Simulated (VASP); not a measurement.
# Ir (Fm-3m) in VASP: a series of runs, part 2 of 2

VASP 6.6.1.

### 3 Single point, r2SCAN

This run uses another cell than the first one, of 14.21 Å³/atom, 1.061 times its volume.

Input file POSCAR:

```
Ir
1.0
    0.0000000000      1.9222427977      1.9222427977
    1.9222427977      0.0000000000      1.9222427977
    1.9222427977      1.9222427977      0.0000000000
Ir
1
Direct
    0.0000000000      0.0000000000      0.0000000000
```

Input file INCAR.step1:

```
ALGO     = Normal         # electronic algorithm
EDIFF    = 1E-5           # SCF threshold, eV
ENCUT    = 550            # plane-wave cutoff, eV
GGA      = PE             # functional
GGA_COMPAT= F            
ISMEAR   = 0              # smearing method
LASPH    = T              # aspherical terms in the spheres
LCHARG   = F              # write CHGCAR
LREAL    = F              # projectors in reciprocal space
LWAVE    = T              # write WAVECAR
NBANDS   = 14             # bands
NELM     = 120            # most SCF steps
PREC     = Accurate       # precision mode
SIGMA    = 0.1            # smearing width, eV
```

Input file INCAR.step2:

```
ALGO     = Normal         # electronic algorithm
EDIFF    = 1E-6           # SCF threshold, eV
ENCUT    = 550            # plane-wave cutoff, eV
GGA_COMPAT= F            
ISIF     = 2              # what is computed and relaxed
ISMEAR   = 0              # smearing method
ISTART   = 1            
LASPH    = T              # aspherical terms in the spheres
LCHARG   = F              # write CHGCAR
LMIXTAU  = T            
LREAL    = F              # projectors in reciprocal space
LWAVE    = F              # write WAVECAR
METAGGA  = R2SCAN         # meta-GGA
NBANDS   = 14             # bands
NELM     = 120            # most SCF steps
PREC     = Accurate       # precision mode
SIGMA    = 0.1            # smearing width, eV
```

Input file KPOINTS:

```
k-points
0
Gamma
  18 18 18
```

Potentials or basis: VASP PAW PBE potentials, release 64 (Ir_sv_GW).

On the command line:

```console
$ cat potpaw_PBE.64/Ir_sv_GW/POTCAR > POTCAR
$ cp INCAR.step1 INCAR
$ mpirun -np 1 vasp_std > vasp.out
$ cp INCAR.step2 INCAR
$ mpirun -np 1 vasp_std > vasp.out
```

OUTCAR:

```text
EDIFF = 1E-6
   ENCUT = 550
   ISIF = 2
   ISMEAR = 0
   ISTART = 1
   LASPH = T
   LREAL = F
   METAGGA = R2SCAN
   NELM = 120
   PREC = Accurate

 ion  position               nearest neighbor table
   1  0.000  0.000  0.000-

  LATTYP: Found a face centered cubic cell.
 ALAT       =     3.8444855954

  Lattice vectors:

 A1 = (   0.0000000000,   1.9222427977,   1.9222427977)
 A2 = (   1.9222427977,   0.0000000000,   1.9222427977)
 A3 = (   1.9222427977,   1.9222427977,   0.0000000000)

Analysis of symmetry for initial positions (statically):
=====================================================================
 Subroutine PRICEL returns:
 Original cell was already a primitive cell.

 Routine SETGRP: Setting up the symmetry group for a
 face centered cubic supercell.

 Subroutine GETGRP returns: Found 48 space group operations
 (whereof 48 operations were pure point group operations)
 out of a pool of 48 trial point group operations.

The static configuration has the point symmetry O_h .

Analysis of symmetry for dynamics (positions and initial velocities):
=====================================================================
 Subroutine PRICEL returns:
 Original cell was already a primitive cell.

 Routine SETGRP: Setting up the symmetry group for a
 face centered cubic supercell.

 Subroutine GETGRP returns: Found 48 space group operations
 (whereof 48 operations were pure point group operations)
 out of a pool of 48 trial point group operations.

The dynamic configuration has the point symmetry O_h .

 Subroutine INISYM returns: Found 48 space group operations
 (whereof 48 operations are pure point group operations),
 and found     1 'primitive' translations

----------------------------------------------------------------------------------------

                                     Primitive cell

[... 109 lines left out ...]
  volume/ion in A,a.u.               =      14.21        95.86
  Fermi-wavevector in a.u.,A,eV,Ry     =   1.738093  3.284519 41.102734  3.020966
  Thomas-Fermi vector in A             =   2.811191
   LORBIT       =      0    0 simple, 1 ext, 2 COOP (PROOUT), +10 PAW based schemes
   METAGGA = R2SCAN    functional components
   LHFCALC =     F    Hartree Fock is set to
   AEXX    =    0.0000 exact exchange contribution
   IVDW    =     0    specifies the selected vdW correction
   LEPSILON=     F    determine dielectric tensor
   LRPA    =     F    only Hartree local field effects (RPA)
 non-spin polarized calculation
 Gauss-broadening in eV      SIGMA  =   0.10
  energy-cutoff  :      550.00
  volume of cell :       14.21
 maximum number of plane-waves:       444
 NGX is ok and might be reduce to    24
   NGX = 11   NGY = 11   NGZ = 11

 number of electron      17.0000000 magnetization

 Free energy of the ion-electron system (eV)
  ---------------------------------------------------
  ext. energy  EPLUGINS =         0.00000000
  ---------------------------------------------------
  free energy    TOTEN  =       -52.90764744 eV

  energy without entropy =      -52.90271906  energy(sigma->0) =      -52.90518325

 E-fermi :  12.6232     XC(G=0): -15.8685

 val. band max:       12.6130844353   @ k =   0.3333   0.1111   0.0556
 cond. band min:      12.6257230641   @ k =   0.5000   0.2222   0.1111
 fundamental gap:      0.0126386288
 Fermi energy:        12.6232387576

 k-point     1 :       0.0000    0.0000    0.0000
  band No.  band energies     occupation
      1     -82.4474      2.00000
      2     -38.2574      2.00000
      3     -38.2574      2.00000
      4     -38.2574      2.00000
      5       1.1295      2.00000
      6       8.6118      2.00000
      7       8.6118      2.00000
      8       8.6118      2.00000
      9      11.3020      2.00000
     10      11.3020      2.00000
     11      26.8614      0.00000
     12      32.6368      0.00000
     13      32.6368      0.00000
     14      32.6368      0.00000
[... 377 lines left out ...]
      1     -82.4117      2.00000
      2     -38.6616      2.00000
      3     -38.3405      2.00000
      4     -38.3037      2.00000
      5       3.4318      2.00000
      6       7.9155      2.00000
      7       9.0594      2.00000
      8       9.1536      2.00000
      9      11.0259      2.00000
     10      11.9145      2.00000
     11      27.2191      0.00000
     12      29.7569      0.00000
     13      35.1901      0.00000
     14      36.4574      0.00000

 [... further k-points ...]
[... 5 lines left out ...]
  --------------------------------------------------------------------------------------
  -------------------------------------------------------------------------------------
  Total       -0.1991109     -0.1991109     -0.1991109      0.0000000      0.0000000      0.0000000
  in kB      -22.4569565    -22.4569565    -22.4569565      0.0000000      0.0000000      0.0000000
  external PRESSURE =     -22.4569565 kB  Pullay stress =       0.0000000 kB

 VOLUME and BASIS-vectors are now :
 -----------------------------------------------------------------------------
  energy-cutoff  :      550.00
  volume of cell :       14.21
      direct lattice vectors                 reciprocal lattice vectors
     0.000000000  1.922242798  1.922242798    -0.260112823  0.260112823  0.260112823
     1.922242798  0.000000000  1.922242798     0.260112823 -0.260112823  0.260112823
     1.922242798  1.922242798  0.000000000     0.260112823  0.260112823 -0.260112823

 POSITION                                       TOTAL-FORCE (eV/Angst)
 -----------------------------------------------------------------------------------
      0.00000      0.00000      0.00000         0.000000     -0.000000     -0.000000
 -----------------------------------------------------------------------------------
    total drift:                               -0.000000      0.000000      0.000000

  FREE ENERGIE OF THE ION-ELECTRON SYSTEM (eV)
  ---------------------------------------------------
  free  energy   TOTEN  =       -52.9076474383 eV

  energy  without entropy=      -52.9027190634  energy(sigma->0) =      -52.90518325
```

OSZICAR.step1:

```text
N       E                     dE             d eps       ncg     rms          rms(c)
DAV:   1     0.115471420240E+03    0.11547E+03   -0.11788E+04  5606   0.132E+03
DAV:   2    -0.878890177513E+01   -0.12426E+03   -0.11931E+03  6996   0.401E+02
DAV:   3    -0.105091062222E+02   -0.17202E+01   -0.17153E+01  6024   0.445E+01
DAV:   4    -0.105117739226E+02   -0.26677E-02   -0.26676E-02  6558   0.215E+00
DAV:   5    -0.105117794372E+02   -0.55146E-05   -0.55153E-05  5988   0.919E-02    0.696E+01
DAV:   6    -0.951006643880E+01    0.10017E+01   -0.13469E+00  5742   0.125E+01    0.374E+01
DAV:   7    -0.943011904949E+01    0.79947E-01   -0.41275E-01  6216   0.648E+00    0.646E+00
DAV:   8    -0.941404351012E+01    0.16076E-01   -0.60304E-02  5484   0.305E+00    0.525E-01
DAV:   9    -0.941405097193E+01   -0.74618E-05   -0.70297E-04  6180   0.321E-01    0.211E-01
DAV:  10    -0.941397287801E+01    0.78094E-04   -0.11792E-04  5970   0.157E-01    0.142E-01
DAV:  11    -0.941397319293E+01   -0.31492E-06   -0.54891E-06  2898   0.304E-02
   1 F= -.94139732E+01 E0= -.94114194E+01  d E =-.510758E-02
```

It took 1.7 min on 1 thread of Intel Xeon Platinum 8488C (Sapphire Rapids), shared host; peak memory 0.18 GiB.

What came out:

- Free energy: -52.9076 eV
- Pressure: -2.2 GPa

Levels at points of the mesh, in eV from the Fermi level:
```csv
k point,band 5,band 6,band 7,band 8,band 9,band 10,band 11,band 12
"(0.00, 0.00, 0.00)",-11.49,-4.01,-4.01,-4.01,-1.32,-1.32,14.24,20.01
"(0.50, 0.00, 0.00)",-8.39,-4.16,-4.16,-0.73,0.89,0.89,7.62,14.00
"(0.50, 0.50, 0.00)",-8.18,-7.61,0.80,1.53,1.53,1.72,11.03,12.00
```

Caveat: the PAW data sets were made with another functional, which shifts forces and pressure a little; spin-orbit coupling is left out, which moves the levels of the heavy elements.

### 4 Single point, r2SCAN

Input file POSCAR:

```
Ir
1.0
    0.0000000000      1.8844861695      1.8844861695
    1.8844861695      0.0000000000      1.8844861695
    1.8844861695      1.8844861695      0.0000000000
Ir
1
Direct
    0.0000000000      0.0000000000      0.0000000000
```

Input file INCAR.step1:

```
ALGO     = Normal         # electronic algorithm
EDIFF    = 1E-5           # SCF threshold, eV
ENCUT    = 550            # plane-wave cutoff, eV
GGA      = PE             # functional
GGA_COMPAT= False        
ISMEAR   = 0              # smearing method
LASPH    = True           # aspherical terms in the spheres
LCHARG   = False          # write CHGCAR
LREAL    = False          # projectors in reciprocal space
LWAVE    = True           # write WAVECAR
NBANDS   = 14             # bands
NELM     = 120            # most SCF steps
PREC     = Accurate       # precision mode
SIGMA    = 0.1            # smearing width, eV
```

Input file INCAR.step2:

```
ALGO     = Normal         # electronic algorithm
EDIFF    = 1E-6           # SCF threshold, eV
ENCUT    = 550            # plane-wave cutoff, eV
GGA_COMPAT= False        
ISIF     = 2              # what is computed and relaxed
ISMEAR   = 0              # smearing method
ISTART   = 1            
LASPH    = True           # aspherical terms in the spheres
LCHARG   = False          # write CHGCAR
LMIXTAU  = True         
LREAL    = False          # projectors in reciprocal space
LWAVE    = False          # write WAVECAR
METAGGA  = R2SCAN         # meta-GGA
NBANDS   = 14             # bands
NELM     = 120            # most SCF steps
PREC     = Accurate       # precision mode
SIGMA    = 0.1            # smearing width, eV
```

Input file KPOINTS:

```
k-points
0
Gamma
  8 8 8
```

On the command line:

```console
$ cat potpaw_PBE.64/Ir_sv_GW/POTCAR > POTCAR
$ cp INCAR.step1 INCAR
$ mpirun -np 1 vasp_std > vasp.out
$ cp INCAR.step2 INCAR
$ mpirun -np 1 vasp_std > vasp.out
```

It used 40 s of CPU time on 1 thread of AMD EPYC 7R13 Processor (Zen 3) (shared host).

Results (log left out):

```
Free energy : -52.7662 eV
Pressure    : 25.3 GPa
```

Levels at points of the mesh, in eV from the Fermi level:
| k point | band 5 | band 6 | band 7 | band 8 | band 9 | band 10 | band 11 | band 12 |
| --- | --- | --- | --- | --- | --- | --- | --- | --- |
| (0.00, 0.00, 0.00) | -12.19 | -4.42 | -4.42 | -4.42 | -1.46 | -1.46 | 13.97 | 20.12 |
| (0.50, 0.00, 0.00) | -9.09 | -4.60 | -4.60 | -0.90 | 0.97 | 0.97 | 8.25 | 13.76 |
| (0.50, 0.50, 0.00) | -8.96 | -8.34 | 0.87 | 1.68 | 1.68 | 1.69 | 11.89 | 12.24 |

Caveat: the k points lie up to 0.36 Å⁻¹ apart; the PAW data sets were made with another functional, which shifts forces and pressure a little; spin-orbit coupling is left out, which moves the levels of the heavy elements.

### 5 Overview

| task | cell | k mesh | gap on the mesh (eV) | pressure (GPa) |
| --- | --- | --- | --- | --- |
| relaxation of cell and atoms | relaxed from a = 2.665 Å, angles 60.0°, 1 atom | 10 × 10 × 10 | none | -0.2 |
| single point | a = 2.718 Å, angles 60.0°, 1 atom | 18 × 18 × 18 | none | -2.2 |
| single point | a = 2.665 Å, angles 60.0°, 1 atom | 8 × 8 × 8 | none | 25.3 |

Alike in all rows: level r2SCAN; potentials or basis VASP PAW PBE potentials, release 64 (Ir_sv_GW); no spin polarisation; cutoff (eV) 550; smearing gaussian 0.1 eV.

Caveats: some runs use coarse meshes; the PAW data sets were made with another functional, which shifts forces and pressure a little; spin-orbit coupling is left out, which moves the levels of the heavy elements.

Total energies depend on the potentials used, so only differences within one code and one set of settings carry meaning.
